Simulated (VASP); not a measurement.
Wanted: the native input for a VASP 6.6.1 run.

```
Task                   : single point
Functional             : LDA
Potentials or basis    : VASP PAW LDA potentials, release 64 (Ti_sv)
Cutoff                 : 520 eV
k mesh                 : 18 × 18 × 10
Occupations            : fermi-dirac, width 0.15 eV
Spin                   : no spin polarisation
Dipole correction      : no
Further INCAR settings : ALGO = Fast; EDIFF = 1e-07; NBANDS = 19
```

The structure of Ti lies in POSCAR:

```
Ti
1.0
    2.8844256750      0.0000000000      0.0000000000
   -1.4422128375      2.4979859099      0.0000000000
    0.0000000000      0.0000000000      4.5738131676
Ti
2
Direct
    0.3333333333      0.6666666667      0.2500000000
    0.6666666667      0.3333333333      0.7500000000
```

These files were run (other wordings do the same):

INCAR

```
SYSTEM = Ti
ALGO     = Fast           ! electronic algorithm
EDIFF    = 1E-7           ! SCF threshold, eV
ENCUT    = 520            ! plane-wave cutoff, eV
GGA      = CA             ! functional
ISIF     = 2              ! what is computed and relaxed
ISMEAR   = -1             ! smearing method
LASPH    = .TRUE.         ! aspherical terms in the spheres
LCHARG   = .TRUE.         ! write CHGCAR
LELF     = .TRUE.         ! ELF
LREAL    = .FALSE.        ! projectors in reciprocal space
LVHAR    = .TRUE.       
LWAVE    = .FALSE.        ! write WAVECAR
NBANDS   = 19             ! bands
NELM     = 100            ! most SCF steps
PREC     = Accurate       ! precision mode
SIGMA    = 0.15           ! smearing width, eV
```

KPOINTS

```
k-points
0
G
  18 18 10
  0 0 0
```

Potentials or basis: VASP PAW LDA potentials, release 64 (Ti_sv).

Command:

```bash
$ cat potpaw_LDA.64/Ti_sv/POTCAR > POTCAR
$ mpirun -np 1 vasp_std > vasp.out
```

It gave:

| Quantity | Value |
| --- | --- |
| Pressure | -2.5 GPa |
| Band gap on the k mesh | zero (bands 12 and 13 overlap by 1.12 eV) |

Run time: 6.6 min on 1 thread of Intel(R) Xeon(R) 6975P-C (Granite Rapids), with other jobs on the host, peak memory 0.22 GiB.
